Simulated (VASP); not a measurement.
# TaN (P6_3mc) in VASP: a series of runs, part 2 of 2

VASP 6.6.1.

## (5) Relaxation of shape and atoms at fixed volume, PBE (11.56 Å³/atom)

This run uses another cell than the first one, of 11.56 Å³/atom.

File INCAR:

```
  PREC = Accurate
  ENCUT = 600
  EDIFF = 1E-6
  ISMEAR = 0
  SIGMA = 0.1
  LREAL = F
  LASPH = T
  NELM = 80
  ALGO = Fast
  ISIF = 4
  LWAVE = F
  LCHARG = F
  GGA = PE
  IBRION = 2
  NSW = 50
  EDIFFG = -0.01
```

File KPOINTS:

```
regular mesh
0
Gamma
  18 18 8
```

File POSCAR:

```
TaN
1.0
    2.9865001332      0.0000000000      0.0000000000
   -1.4932500666      2.5863849837      0.0000000000
    0.0000000000      0.0000000000      5.9839211331
Ta N
2 2
Direct
    0.3333333333      0.6666666667      0.0329817585
    0.6666666667      0.3333333333      0.5329817585
    0.3333333333      0.6666666667      0.3520182415
    0.6666666667      0.3333333333      0.8520182415
```

On the command line:

```
> cat potpaw_PBE.64/Ta_pv/POTCAR potpaw_PBE.64/N/POTCAR > POTCAR
> mpirun -np 1 vasp_std > vasp.out
```

Wall time 8.3 min (1 thread of AMD EPYC 9755, shared host); peak memory 0.28 GiB.

The run converged. Its results:

* Free energy: -42.6621 eV
* Energy gained by relaxing: 1.8 meV/atom
* Ionic steps: 4
* Pressure after relaxing: 39.6 GPa
* Largest force after relaxing: 0.007 eV/Å
* Band gap on the k mesh: zero (bands 16 and 17 overlap by 0.14 eV)

Forces on the atoms (eV/Å):
```
Ta   0.000  0.000  0.007
Ta   0.000  0.000  0.007
N    0.000  0.000 -0.007
N    0.000  0.000 -0.007
```

Step by step:
```
step  energy change (eV)  largest force (eV/Å)  pressure (GPa)  volume (Å³)
   1              0.0000                0.0523           40.96        46.22
   2              0.0061                0.6213           39.55        46.22
   3             -0.0033                0.2079           40.40        46.22
   4             -0.0073                0.0066           39.64        46.22
```

Final structure:
```
CELL_PARAMETERS angstrom
2.97079 0.00000 0.00000
-1.48539 2.57278 0.00000
0.00000 0.00000 6.04739
ATOMIC_POSITIONS crystal
Ta 0.33333 0.66667 0.03411
Ta 0.66667 0.33333 0.53411
N 0.33333 0.66667 0.35089
N 0.66667 0.33333 0.85089
```

Levels at points of the mesh, in eV from the Fermi level:
```csv
k point,band 12,band 13,band 14,band 15,band 16,band 17,band 18,band 19,band 20
"(0.00, 0.00, 0.00)",-5.44,-4.50,-4.50,-1.05,-0.73,0.33,0.33,2.68,2.68
"(0.50, 0.00, 0.00)",-5.84,-4.83,-3.64,-2.84,-0.35,1.34,2.64,3.13,4.57
"(0.00, 0.00, 0.50)",-5.02,-5.02,-5.02,-0.03,-0.03,1.17,1.17,1.17,1.17
"(0.50, 0.00, 0.50)",-5.88,-4.92,-4.92,-1.24,-1.24,1.80,1.80,4.32,4.32
```

Caveat: spin-orbit coupling is left out, which moves the levels of the heavy elements.

## (6) Relaxation of shape and atoms at fixed volume, PBE (11.95 Å³/atom)

This run uses another cell than the first one, of 11.95 Å³/atom.

File INCAR:

```
PREC = Accurate
ENCUT = 600
EDIFF = 1E-6
ISMEAR = 0
SIGMA = 0.1
LREAL = F
LASPH = T
NELM = 80
ALGO = Fast
ISIF = 4
LWAVE = F
LCHARG = F
GGA = PE
IBRION = 2
NSW = 50
EDIFFG = -0.01
```

KPOINTS is that of step 5.

File POSCAR:

```
TaN
1.0
    3.0326653686      0.0000000000      0.0000000000
   -1.5163326843      2.6263652504      0.0000000000
    0.0000000000      0.0000000000      6.0009592033
Ta N
2 2
Direct
    0.3333333333      0.6666666667      0.0320342213
    0.6666666667      0.3333333333      0.5320342213
    0.3333333333      0.6666666667      0.3529657787
    0.6666666667      0.3333333333      0.8529657787
```

Potentials or basis: VASP PAW PBE potentials, release 64 (Ta_pv, N).

On the command line:

```
> cat potpaw_PBE.64/Ta_pv/POTCAR potpaw_PBE.64/N/POTCAR > POTCAR
> mpirun -np 1 vasp_std > vasp.out
```

OUTCAR:

```text
PREC = Accurate
   ENCUT = 600
   EDIFF = 1E-6
   ISMEAR = 0
   LREAL = F
   LASPH = T
   NELM = 80
   ISIF = 4
   GGA = PE
   IBRION = 2
   NSW = 50
   EDIFFG = -0.01

 ion  position               nearest neighbor table
   1  0.333  0.667  0.032-   3 1.93   4 2.05   4 2.05   4 2.05   2 3.47   2 3.47   2 3.47   2 3.47
                             2 3.47   2 3.47
   2  0.667  0.333  0.532-   4 1.93   3 2.05   3 2.05   3 2.05   1 3.47   1 3.47   1 3.47   1 3.47
                             1 3.47   1 3.47
   3  0.333  0.667  0.353-   1 1.93   2 2.05   2 2.05   2 2.05
   4  0.667  0.333  0.853-   2 1.93   1 2.05   1 2.05   1 2.05

  LATTYP: Found a hexagonal cell.
 ALAT       =     3.0326653686
 C/A-ratio  =     1.9787739410

  Lattice vectors:

 A1 = (   3.0326653686,   0.0000000000,   0.0000000000)
 A2 = (  -1.5163326843,   2.6263652504,   0.0000000000)
 A3 = (   0.0000000000,   0.0000000000,   6.0009592033)

Analysis of symmetry for initial positions (statically):
=====================================================================
 Subroutine PRICEL returns:
 Original cell was already a primitive cell.

 Routine SETGRP: Setting up the symmetry group for a
 hexagonal supercell.

 Subroutine GETGRP returns: Found 12 space group operations
 (whereof  6 operations were pure point group operations)
 out of a pool of 24 trial point group operations.

The static configuration has the point symmetry C_3v.
 The point group associated with its full space group is C_6v.

Analysis of symmetry for dynamics (positions and initial velocities):
=====================================================================
 Subroutine PRICEL returns:
 Original cell was already a primitive cell.

 Routine SETGRP: Setting up the symmetry group for a
 hexagonal supercell.

 Subroutine GETGRP returns: Found 12 space group operations
 (whereof  6 operations were pure point group operations)
[... 134 lines left out ...]
   AEXX    =    0.0000 exact exchange contribution
   IVDW    =     0    specifies the selected vdW correction
   LEPSILON=     F    determine dielectric tensor
   LRPA    =     F    only Hartree local field effects (RPA)
 conjugate gradient relaxation of ions
 non-spin polarized calculation
 RMM-DIIS sequential band-by-band and
 Gauss-broadening in eV      SIGMA  =   0.10
  energy-cutoff  :      600.00
  volume of cell :       47.80
 maximum number of plane-waves:      1626
   NGX = 13   NGY = 13   NGZ = 23

--------------------------------------- Ionic step        1  -------------------------------------------

 number of electron      32.0000000 magnetization

 Free energy of the ion-electron system (eV)
  ---------------------------------------------------
  ext. energy  EPLUGINS =         0.00000000
  ---------------------------------------------------
  free energy    TOTEN  =       -42.98716614 eV

  energy without entropy =      -42.98319404  energy(sigma->0) =      -42.98518009

------------------------ aborting loop because EDIFF is reached ----------------------------------------

  FORCE on cell =-STRESS in cart. coord.  units (eV):
  Direction    XX          YY          ZZ          XY          YZ          ZX
  --------------------------------------------------------------------------------------
  -------------------------------------------------------------------------------------
  Total        8.1069746      8.1069746      9.4596002      0.0000000      0.0000000      0.0000000
  in kB      271.7497211    271.7497211    317.0903854      0.0000000      0.0000000      0.0000000
  external PRESSURE =     286.8632759 kB  Pullay stress =       0.0000000 kB
[... 139 lines left out ...]
--------------------------------------- Ionic step        5  -------------------------------------------

 number of electron      31.9999999 magnetization

 Free energy of the ion-electron system (eV)
  ---------------------------------------------------
  ext. energy  EPLUGINS =         0.00000000
  ---------------------------------------------------
  free energy    TOTEN  =       -42.99307129 eV

  energy without entropy =      -42.98935504  energy(sigma->0) =      -42.99121317

 E-fermi :   7.2727     XC(G=0): -12.6009

 val. band max:        7.2679005922   @ k =   0.3333   0.2778   0.0000
 cond. band min:       7.2849405172   @ k =   0.0556   0.0556   0.5000
 fundamental gap:      0.0170399250
 Fermi energy:         7.2727104604

 k-point     1 :       0.0000    0.0000    0.0000
  band No.  band energies     occupation
      1     -28.2602      2.00000
      2     -27.8258      2.00000
      3     -27.4322      2.00000
      4     -27.4322      2.00000
      5     -27.3996      2.00000
      6     -27.3996      2.00000
[... 541 lines left out ...]
     19      10.2687      0.00000
     20      11.3118      0.00000

 [... further k-points ...]

------------------------ aborting loop because EDIFF is reached ----------------------------------------

  FORCE on cell =-STRESS in cart. coord.  units (eV):
  Direction    XX          YY          ZZ          XY          YZ          ZX
  --------------------------------------------------------------------------------------
  -------------------------------------------------------------------------------------
  Total        8.2291363      8.2291363      8.2282507      0.0000000      0.0000000     -0.0000000
  in kB      275.8446379    275.8446379    275.8149544      0.0000000      0.0000000     -0.0000000
  external PRESSURE =     275.8347434 kB  Pullay stress =       0.0000000 kB
[... 19 lines left out ...]
  FREE ENERGIE OF THE ION-ELECTRON SYSTEM (eV)
  ---------------------------------------------------
  free  energy   TOTEN  =       -42.9930712930 eV

  energy  without entropy=      -42.9893550435  energy(sigma->0) =      -42.99121317

 reached required accuracy - stopping structural energy minimisation
```

CONTCAR:

```text
TaN
   1.00000000000000
     3.0176546219593674   -0.0000000000000000    0.0000000000000000
    -1.5088273109796837    2.6133655624850989   -0.0000000000000000
     0.0000000000000000    0.0000000000000000    6.0608089406509986
  Ta              N
     2     2
Direct
     0.3333333332999970    0.6666666667000030    0.0331069270410880
     0.6666666667000030    0.3333333332999970    0.5331069270410881
     0.3333333332999970    0.6666666667000030    0.3518930729589171
     0.6666666667000030    0.3333333332999970    0.8518930729589170

  0.00000000E+00  0.00000000E+00  0.00000000E+00
  0.00000000E+00  0.00000000E+00  0.00000000E+00
  0.00000000E+00  0.00000000E+00  0.00000000E+00
  0.00000000E+00  0.00000000E+00  0.00000000E+00
```

Run time: 11 min. Hardware: 1 thread of AMD EPYC 9755, shared host; peak memory 0.29 GiB.

Results:

* Free energy: -42.9931 eV
* Energy gained by relaxing: 1.5 meV/atom
* Ionic steps: 5
* Pressure after relaxing: 27.6 GPa
* Band gap on the k mesh: zero (bands 16 and 17 overlap by 0.23 eV)

The path:
| step | energy change (eV) | largest force (eV/Å) | pressure (GPa) | volume (Å³) |
| --- | --- | --- | --- | --- |
| 1 | 0.0000 | 0.0584 | 28.69 | 47.80 |
| 2 | 0.0048 | 0.5226 | 27.49 | 47.80 |
| 3 | -0.0029 | 0.1693 | 28.20 | 47.80 |
| 4 | -0.0058 | 0.0288 | 27.68 | 47.80 |
| 5 | -0.0059 | 0.0018 | 27.58 | 47.80 |

Final structure:
```yaml
crystal:
  lattice:
    - [3.01765, 0.00000, 0.00000]
    - [-1.50883, 2.61337, 0.00000]
    - [0.00000, 0.00000, 6.06081]
  atoms:
    - { symbol: Ta, position: [0.33333, 0.66667, 0.03311] }
    - { symbol: Ta, position: [0.66667, 0.33333, 0.53311] }
    - { symbol: N, position: [0.33333, 0.66667, 0.35189] }
    - { symbol: N, position: [0.66667, 0.33333, 0.85189] }
```

Levels at points of the mesh, in eV from the Fermi level:
| k point | band 14 | band 15 | band 16 | band 17 | band 18 | band 19 |
| --- | --- | --- | --- | --- | --- | --- |
| (0.00, 0.00, 0.00) | -4.51 | -0.94 | -0.76 | 0.27 | 0.27 | 2.54 |
| (0.50, 0.00, 0.00) | -3.66 | -2.69 | -0.41 | 1.28 | 2.50 | 3.00 |
| (0.00, 0.00, 0.50) | -5.03 | 0.04 | 0.04 | 1.11 | 1.11 | 1.11 |
| (0.50, 0.00, 0.50) | -4.89 | -1.15 | -1.15 | 1.70 | 1.70 | 4.02 |

Caveat: spin-orbit coupling is left out, which moves the levels of the heavy elements.

## (7) The runs side by side

```csv
task,potentials or basis,cell,cutoff (eV),gap on the mesh (eV),pressure (GPa),largest force (eV/Å)
single point,"VASP PAW PBE potentials, release 64 (Ta_sv_GW, N)","a = 3.110, b = 3.110, c = 6.083 Å, angles 90.0, 90.0, 120.0°, 4 atoms, atomic positions A",700,none,7.7,0.01
single point,"VASP PAW PBE potentials, release 64 (Ta_pv, N)","a = 3.234, b = 3.234, c = 6.148 Å, angles 90.0, 90.0, 120.0°, 4 atoms, atomic positions B",520,none,-12.0,0.01
single point,"VASP PAW PBE potentials, release 64 (Ta_pv, N)","a = 3.286, b = 3.286, c = 6.178 Å, angles 90.0, 90.0, 120.0°, 4 atoms, atomic positions C",520,none,-18.4,0.02
relaxation of shape and atoms at fixed volume,"VASP PAW PBE potentials, release 64 (Ta_pv, N)","relaxed from a = 2.987, b = 2.987, c = 5.984 Å, angles 90.0, 90.0, 120.0°, 4 atoms, atomic positions D",600,none,39.6,0.01
relaxation of shape and atoms at fixed volume,"VASP PAW PBE potentials, release 64 (Ta_pv, N)","relaxed from a = 3.033, b = 3.033, c = 6.001 Å, angles 90.0, 90.0, 120.0°, 4 atoms, atomic positions E",600,none,27.6,-
```

Alike in all rows: level PBE; no spin polarisation; k mesh 18 × 18 × 8; smearing gaussian 0.1 eV.

Caveats: spin-orbit coupling is left out, which moves the levels of the heavy elements; the cell stands under tension (at least some runs); the cell stands under pressure (at least some runs).

Absolute energies hang on the potentials; compare differences alone.

The gap in the log of VASP goes by the Fermi energy; the results here count the filled bands.